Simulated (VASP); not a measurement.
Crystal: Ta2H3.

```
Ta H
1.0
     3.10444    0.00000    0.00000
    -1.55222    2.68852    0.00000
     0.00000    0.00000    5.75973
Ta H
2 3
Direct
  0.00000 0.00000 0.74507
  0.00000 0.00000 0.25493
  0.50000 0.00000 0.00000
  0.00000 0.50000 0.00000
  0.50000 0.50000 0.00000
```

The cell was generated, and may not be a known phase.

```yaml
Program: VASP 6.6.1
Task: relaxation of cell and atoms
Functional: PBE
Potentials_or_basis: VASP PAW PBE potentials, release 64 (Ta_pv, H)
Cutoff: 500 eV
k_mesh: 6 × 6 × 4
Occupations: gaussian, width 0.1 eV
Spin: no spin polarisation
```

At the start: pressure -6.7 GPa; volume 9.61 Å³/atom.

Task: How do energy, volume and symmetry change on relaxing?

Result: Over 7 steps the energy falls by 42.5 meV/atom and the volume is 9.44 Å³/atom (-1.8 %); space group P6/mmm (No. 191, to 0.1 Å) before and after.

The path:
```csv
step,energy change (eV),largest force (eV/Å),pressure (GPa),volume (Å³)
1,0.0000,1.6132,-6.71,48.07
2,-0.1495,0.9714,8.63,45.30
3,-0.1974,0.1897,3.05,46.10
4,-0.2118,0.1346,0.78,47.07
5,-0.2118,0.1281,0.82,47.05
6,-0.2117,0.1402,-0.83,47.40
7,-0.2127,0.0039,0.01,47.21
```

Final structure:
```
CELL_PARAMETERS angstrom
3.12580 0.00000 0.00000
-1.56290 2.70702 0.00000
0.00000 0.00000 5.57987
ATOMIC_POSITIONS crystal
Ta 0.00000 0.00000 0.75624
Ta 0.00000 0.00000 0.24376
H 0.50000 0.00000 0.00000
H 0.00000 0.50000 0.00000
H 0.50000 0.50000 0.00000
```

Caveat: the k points lie up to 0.39 Å⁻¹ apart in the final cell, too coarse for converged energies and pressures of a metal; an odd number of electrons without spin polarisation forces a metal; a magnetic or distorted state may lie lower.

The PBE cell relaxation behind this (5 atoms in its input) took 2.7 min on one MPI rank of Intel Xeon 8481C. The command was `mpirun -np 1 vasp_std > vasp.out`. The host was shared with other jobs, which can slow a run.
